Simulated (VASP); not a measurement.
# Al3Ni3F in VASP: single point with PBEsol

Aim: the single point of Al3Ni3F with PBEsol.

Program: VASP 6.6.1. These are calculated values, not measurements. Logs are shortened: lines on timing, memory, paths and dates and some standing lists are left out, and cuts for length are marked.

### Step 1. The cell of the first run

The cell holds a slab with vacuum, 7 atoms: a = 2.862 Å, b = 2.862 Å, c = 26.155 Å, α = 90.00°, β = 90.00°, γ = 90.00°.

### Step 2. Single point, PBEsol

File INCAR:

```
ALGO     = Normal         # electronic algorithm
DIPOL    = 0.5 0.5 0.490
EDIFF    = 1E-6           # SCF threshold, eV
ENCUT    = 520            # plane-wave cutoff, eV
GGA      = PS             # functional
GGA_COMPAT= False        
IDIPOL   = 3            
ISIF     = 2              # what is computed and relaxed
ISMEAR   = 0              # smearing method
LASPH    = True           # aspherical terms in the spheres
LCHARG   = False          # write CHGCAR
LDIPOL   = True         
LREAL    = False          # projectors in reciprocal space
LWAVE    = False          # write WAVECAR
NBANDS   = 44             # bands
NELM     = 120            # most SCF steps
NELMDL   = -8           
PREC     = Accurate       # precision mode
SIGMA    = 0.1            # smearing width, eV
```

File KPOINTS:

```
k-points
0
Gamma
  10 10 1
```

File POSCAR:

```
Al3Ni3F
1.0
    2.8621655562      0.0000000000      0.0000000000
    0.0000000000      2.8621655562      0.0000000000
    0.0000000000      0.0000000000     26.1554138905
Ni Al F
3 3 1
Direct
    0.5000000000      0.5000000000      0.3249805198
    0.5000000000      0.5000000000      0.4344097021
    0.5000000000      0.5000000000      0.5422209737
    0.0000000000      0.0000000000      0.3796951109
    0.0000000000      0.0000000000      0.4880142811
    0.0000000000      0.0000000000      0.5973698232
    0.0000000000      0.0000000000      0.6598705651
```

Potentials or basis: VASP PAW PBE potentials, release 64 (Ni_sv_GW, Al, F).

Command:

```
$ cat potpaw_PBE.64/Ni_sv_GW/POTCAR potpaw_PBE.64/Al/POTCAR potpaw_PBE.64/F/POTCAR > POTCAR
$ mpirun -np 1 vasp_std > vasp.out
```

OUTCAR:

```text
EDIFF = 1E-6
   ENCUT = 520
   GGA = PS
   ISIF = 2
   ISMEAR = 0
   LASPH = True
   LREAL = False
   NELM = 120
   NELMDL = -8
   PREC = Accurate

 ion  position               nearest neighbor table
   1  0.500  0.500  0.325-   4 2.48   4 2.48   4 2.48   4 2.48
   2  0.500  0.500  0.434-   5 2.46   5 2.46   5 2.46   5 2.46   4 2.48   4 2.48   4 2.48   4 2.48

   3  0.500  0.500  0.542-   5 2.47   5 2.47   5 2.47   5 2.47   6 2.49   6 2.49   6 2.49   6 2.49

   4  0.000  0.000  0.380-   1 2.48   1 2.48   1 2.48   1 2.48   2 2.48   2 2.48   2 2.48   2 2.48
                             5 2.83
   5  0.000  0.000  0.488-   2 2.46   2 2.46   2 2.46   2 2.46   3 2.47   3 2.47   3 2.47   3 2.47
                             4 2.83   6 2.86
   6  0.000  0.000  0.597-   7 1.63   3 2.49   3 2.49   3 2.49   3 2.49   5 2.86
   7  0.000  0.000  0.660-   6 1.63

  LATTYP: Found a simple tetragonal cell.
 ALAT       =     2.8621655562
 C/A-ratio  =     9.1383301828

  Lattice vectors:

 A1 = (   2.8621655562,   0.0000000000,   0.0000000000)
 A2 = (   0.0000000000,   2.8621655562,   0.0000000000)
 A3 = (   0.0000000000,   0.0000000000,  26.1554138905)

Analysis of symmetry for initial positions (statically):
=====================================================================
 Subroutine PRICEL returns:
 Original cell was already a primitive cell.

 Routine SETGRP: Setting up the symmetry group for a
 simple tetragonal supercell.

 Subroutine GETGRP returns: Found  8 space group operations
 (whereof  8 operations were pure point group operations)
 out of a pool of 16 trial point group operations.

The static configuration has the point symmetry C_4v.

Analysis of symmetry for dynamics (positions and initial velocities):
=====================================================================
 Subroutine PRICEL returns:
 Original cell was already a primitive cell.

 Routine SETGRP: Setting up the symmetry group for a
 simple tetragonal supercell.

 Subroutine GETGRP returns: Found  8 space group operations
 (whereof  8 operations were pure point group operations)
 out of a pool of 16 trial point group operations.

The dynamic configuration has the point symmetry C_4v.

 Subroutine INISYM returns: Found  8 space group operations
 (whereof  8 operations are pure point group operations),
 and found     1 'primitive' translations

----------------------------------------------------------------------------------------

                                     Primitive cell

  volume of cell :     214.2649

  direct lattice vectors                    reciprocal lattice vectors
     2.862165556  0.000000000  0.000000000     0.349385799  0.000000000  0.000000000
     0.000000000  2.862165556  0.000000000     0.000000000  0.349385799  0.000000000
     0.000000000  0.000000000 26.155413891     0.000000000  0.000000000  0.038233002

  length of vectors
     2.862165556  2.862165556 26.155413891     0.349385799  0.349385799  0.038233002

  position of ions in fractional coordinates (direct lattice)
     0.500000000  0.500000000  0.324980520
     0.500000000  0.500000000  0.434409702
     0.500000000  0.500000000  0.542220974
     0.000000000  0.000000000  0.379695111
     0.000000000  0.000000000  0.488014281
     0.000000000  0.000000000  0.597369823
     0.000000000  0.000000000  0.659870565

  ion indices of the primitive-cell ions
   primitive index   ion index
                 1           1
                 2           2
                 3           3
                 4           4
                 5           5
                 6           6
                 7           7

----------------------------------------------------------------------------------------

 KPOINTS: k-points

Automatic generation of k-mesh.
 Grid dimensions read from file:
 generate k-points for:   10   10    1

 Generating k-lattice:

  Cartesian coordinates                     Fractional coordinates (reciprocal lattice)
     0.034938580  0.000000000  0.000000000     0.100000000  0.000000000  0.000000000
     0.000000000  0.034938580  0.000000000     0.000000000  0.100000000  0.000000000
     0.000000000  0.000000000  0.038233002     0.000000000  0.000000000  1.000000000

  Length of vectors
     0.034938580  0.034938580  0.038233002

  Shift w.r.t. Gamma in fractional coordinates (k-lattice)
     0.000000000  0.000000000  0.000000000

 Subroutine IBZKPT returns following result:
 ===========================================

 Found     21 irreducible k-points:

 Following reciprocal coordinates:
            Coordinates               Weight
  0.000000  0.000000  0.000000      1.000000
  0.100000  0.000000  0.000000      4.000000
  0.200000  0.000000  0.000000      4.000000
  0.300000  0.000000  0.000000      4.000000
  0.400000  0.000000  0.000000      4.000000
  0.500000  0.000000  0.000000      2.000000
[... 13 lines left out ...]
  0.500000  0.400000  0.000000      4.000000
  0.500000  0.500000  0.000000      1.000000
   k-points           NKPTS =     21   k-points in BZ     NKDIM =     21   number of bands    NBANDS=     44
   number of dos      NEDOS =    301   number of ions     NIONS =      7
   total plane-waves  NPLWV = 112896
   dimension x,y,z NGX =    24 NGY =   24 NGZ =  196
   dimension x,y,z NGXF=    48 NGYF=   48 NGZF=  392
   ions per type =               3   3   1
   NGX,Y,Z   is equivalent  to a cutoff of  13.94, 13.94, 12.46 a.u.
   NGXF,Y,Z  is equivalent  to a cutoff of  27.88, 27.88, 24.92 a.u.
 SYSTEM =  unknown system
   PREC   = accura    normal or accurate (medium, high low for compatibility)
   ISTART =      0    job   : 0-new  1-cont  2-samecut
   ICHARG =      2    charge: 1-file 2-atom 10-const
   ISPIN  =      1    spin polarized calculation?
   LNONCOLLINEAR =      F non collinear calculations
   LSORBIT =      F    spin-orbit coupling
   LASPH  =      T    aspherical Exc in radial PAW
   ENCUT  =  520.0 eV  38.22 Ry    6.18 a.u.   5.32  5.32 48.63*2*pi/ulx,y,z
   NELM   =    120;   NELMIN=  2; NELMDL= -8     # of ELM steps
   EDIFF  = 0.1E-05   stopping-criterion for ELM
   LREAL  =      F    real-space projection
   EDIFFG = 0.1E-04   stopping-criterion for IOM
   NSW    =      0    number of steps for IOM
   IBRION =     -1    ionic relax: 0-MD 1-quasi-New 2-CG
   NFREE  =      0    steps in history (QN), initial steepest desc. (CG)
   ISIF   =      2    stress and relaxation
   ISYM   =      2    0-nonsym 1-usesym 2-fastsym
   POTIM  = 0.5000    time-step for ionic-motion
   TEBEG  =    0.0;   TEEND  =   0.0 temperature during run
   PSTRESS=    0.0 pullay stress
   NELECT =      70.0000    total number of electrons
   NUPDOWN=      -1.0000    fix difference up-down
   EMIN   =  10.00;   EMAX   =-10.00  energy-range for DOS
   EFERMI =   0.00;   METHOD = LEGACY
   ISMEAR =     0;   SIGMA  =   0.10  broadening in eV -4-tet -1-fermi 0-gaus
   EFERMI_NEDOS =   21; number of points for ismear=-14 and -15
   IALGO  =     38    algorithm
   IMIX   =      4    mixing-type and parameters
     AMIX     =   0.40;   BMIX     =  1.00
     AMIX_MAG =   1.60;   BMIX_MAG =  1.00
  volume/ion in A,a.u.               =      30.61       206.56
  Fermi-wavevector in a.u.,A,eV,Ry     =   1.127519  2.130702 17.297070  1.271299
  Thomas-Fermi vector in A             =   2.264205
   LORBIT       =      0    0 simple, 1 ext, 2 COOP (PROOUT), +10 PAW based schemes
   GGA     = PS    functional components
   LHFCALC =     F    Hartree Fock is set to
   AEXX    =    0.0000 exact exchange contribution
   IVDW    =     0    specifies the selected vdW correction
   LEPSILON=     F    determine dielectric tensor
   LRPA    =     F    only Hartree local field effects (RPA)
 non-spin polarized calculation
 Gauss-broadening in eV      SIGMA  =   0.10
  energy-cutoff  :      520.00
  volume of cell :      214.26
 maximum number of plane-waves:      5817
 NGX is ok and might be reduce to    24
   NGX = 11   NGY = 11   NGZ = 97

 dipolmoment           0.000000      0.000000     -0.026067 electrons x Angstroem

 number of electron      70.0000036 magnetization

 dipolmoment           0.000000      0.000000      0.192788 electrons x Angstroem

 Free energy of the ion-electron system (eV)
  ---------------------------------------------------
  ext. energy  EPLUGINS =         0.00000000
  ---------------------------------------------------
  free energy    TOTEN  =       -40.96760301 eV

  energy without entropy =      -40.95453433  energy(sigma->0) =      -40.96106867

 E-fermi :  -1.3109     XC(G=0):  -5.2536

 val. band max:       -1.3539419781   @ k =   0.5000   0.4000   0.0000
 cond. band min:      -1.2532877674   @ k =   0.5000   0.4000   0.0000
 fundamental gap:      0.1006542107
 Fermi energy:        -1.3108764756

 k-point     1 :       0.0000    0.0000    0.0000
  band No.  band energies     occupation
      1    -104.3693      2.00000
      2    -104.3220      2.00000
      3    -103.4759      2.00000
      4     -64.9571      2.00000
      5     -64.9086      2.00000
      6     -64.9086      2.00000
[... 36 lines left out ...]
     43       6.4908      0.00000
     44       6.5385      0.00000

 k-point     2 :       0.1000    0.0000    0.0000
  band No.  band energies     occupation
      1    -104.3691      2.00000
      2    -104.3218      2.00000
      3    -103.4758      2.00000
      4     -64.9568      2.00000
      5     -64.9111      2.00000
      6     -64.9085      2.00000
[... 36 lines left out ...]
     43       5.4331      0.00000
     44       6.1384      0.00000

 k-point     3 :       0.2000    0.0000    0.0000
  band No.  band energies     occupation
      1    -104.3687      2.00000
      2    -104.3214      2.00000
      3    -103.4754      2.00000
      4     -64.9562      2.00000
      5     -64.9172      2.00000
      6     -64.9080      2.00000
[... 36 lines left out ...]
     43       5.7664      0.00000
     44       6.0057      0.00000

 k-point     4 :       0.3000    0.0000    0.0000
  band No.  band energies     occupation
      1    -104.3681      2.00000
      2    -104.3208      2.00000
      3    -103.4748      2.00000
      4     -64.9555      2.00000
      5     -64.9245      2.00000
      6     -64.9074      2.00000
[... 741 lines left out ...]
     43       3.8576      0.00000
     44       4.2446      0.00000

 k-point    20 :       0.5000    0.4000    0.0000
  band No.  band energies     occupation
      1    -104.3660      2.00000
      2    -104.3187      2.00000
      3    -103.4728      2.00000
      4     -64.9530      2.00000
      5     -64.9310      2.00000
      6     -64.9285      2.00000
[... 36 lines left out ...]
     43       3.3534      0.00000
     44       4.1119      0.00000

 k-point    21 :       0.5000    0.5000    0.0000
  band No.  band energies     occupation
      1    -104.3659      2.00000
      2    -104.3185      2.00000
      3    -103.4726      2.00000
      4     -64.9527      2.00000
      5     -64.9308      2.00000
      6     -64.9308      2.00000
[... 36 lines left out ...]
     43       3.2037      0.00000
     44       3.9322      0.00000

------------------------ aborting loop because EDIFF is reached ----------------------------------------

 vacuum level on the upper side and lower side of the slab       (xc-potential included)         2.071        -2.099

  FORCE on cell =-STRESS in cart. coord.  units (eV):
  Direction    XX          YY          ZZ          XY          YZ          ZX
  --------------------------------------------------------------------------------------
  -------------------------------------------------------------------------------------
  Total       -2.6504685     -2.6504685     -0.9818051      0.0000000      0.0000000      0.0000000
  in kB      -19.8190181    -19.8190181     -7.3414992      0.0000000      0.0000000      0.0000000
  external PRESSURE =     -15.6598451 kB  Pullay stress =       0.0000000 kB

 VOLUME and BASIS-vectors are now :
 -----------------------------------------------------------------------------
  energy-cutoff  :      520.00
  volume of cell :      214.26
      direct lattice vectors                 reciprocal lattice vectors
     2.862165556  0.000000000  0.000000000     0.349385799  0.000000000  0.000000000
     0.000000000  2.862165556  0.000000000     0.000000000  0.349385799  0.000000000
     0.000000000  0.000000000 26.155413891     0.000000000  0.000000000  0.038233002

 POSITION                                       TOTAL-FORCE (eV/Angst)
 -----------------------------------------------------------------------------------
      1.43108      1.43108      8.50000        -0.000000     -0.000000      0.727347
      1.43108      1.43108     11.36217        -0.000000      0.000000      0.335979
      1.43108      1.43108     14.18201        -0.000000      0.000000      0.000181
      0.00000      0.00000      9.93108         0.000000     -0.000000     -1.082267
      0.00000      0.00000     12.76422        -0.000000     -0.000000      0.002373
      0.00000      0.00000     15.62445        -0.000000     -0.000000     -0.209218
      0.00000      0.00000     17.25919         0.000000     -0.000000      0.225605
 -----------------------------------------------------------------------------------
    total drift:                                0.000000     -0.000000      0.003445

  FREE ENERGIE OF THE ION-ELECTRON SYSTEM (eV)
  ---------------------------------------------------
  free  energy   TOTEN  =       -40.9676030101 eV

  energy  without entropy=      -40.9545343311  energy(sigma->0) =      -40.96106867

 vacuum level on the upper side and lower side of the slab         7.719         3.459
```

Wall time 8.8 min (1 thread of AMD EPYC 7R13 (Zen 3), shared host); peak memory 0.42 GiB.

Results:

```yaml
Free_energy: -40.9676 eV
Largest_force: 1.082 eV/Å
Band_gap_on_the_k_mesh: zero (bands 35 and 36 overlap by 1.27 eV)
```

Forces in eV/Å, atoms in the order of the input:
```
Ni   0.000  0.000  0.727
Ni   0.000  0.000  0.336
Ni   0.000  0.000  0.000
Al   0.000  0.000 -1.082
Al   0.000  0.000  0.002
Al   0.000  0.000 -0.209
F    0.000  0.000  0.226
```

Caveat: the PAW data sets were made with another functional, which shifts forces and pressure a little; the run has no spin polarisation.

The gap in the log of VASP goes by the Fermi energy; the results here count the filled bands.